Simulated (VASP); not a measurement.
The system is Ni.

```
Ni
1.0
     0.00000    1.76598    1.76598
     1.76598    0.00000    1.76598
     3.53196    3.53196    0.00000
Ni
2
Direct
  0.00000 0.00000 0.00000
  0.00000 0.00000 0.50000
```

Base run:

| Item | Value |
| --- | --- |
| Program | VASP 6.6.1 |
| Functional | r2SCAN |
| Potentials or basis | VASP PAW PBE potentials, release 64 (Ni) |
| Cutoff | 520 eV |
| k mesh | 12 × 12 × 6 |
| Occupations | fermi-dirac, width 0.05 eV |
| Spin | collinear spin, ferromagnetic start |
| Starting moments | [2.0, 2.0] μB |

Its results: pressure -8.7 GPa.

**Question.** The run is repeated on the same cell with these changes: spin from collinear spin, ferromagnetic start to no spin polarisation; further incar settings from ALGO = Normal; EDIFF = 1e-07; NBANDS = 21 to ALGO = Normal; EDIFF = 1e-06; NBANDS = 17. What comes out?

**Answer.** Pressure -11.1 GPa.

Caveats: the cell stands under tension; the PAW data sets were made with another functional, which shifts forces and pressure a little.

Timing: of two timed runs behind this (r2SCAN single point; inputs of 2 atoms), the shorter needed 85 s of wall time and the longer 3.2 min, on one MPI rank of Intel Xeon 6975P-C (Granite Rapids). Launch command: `mpirun -np 1 vasp_std > vasp.out`. The hosts were shared with other jobs.
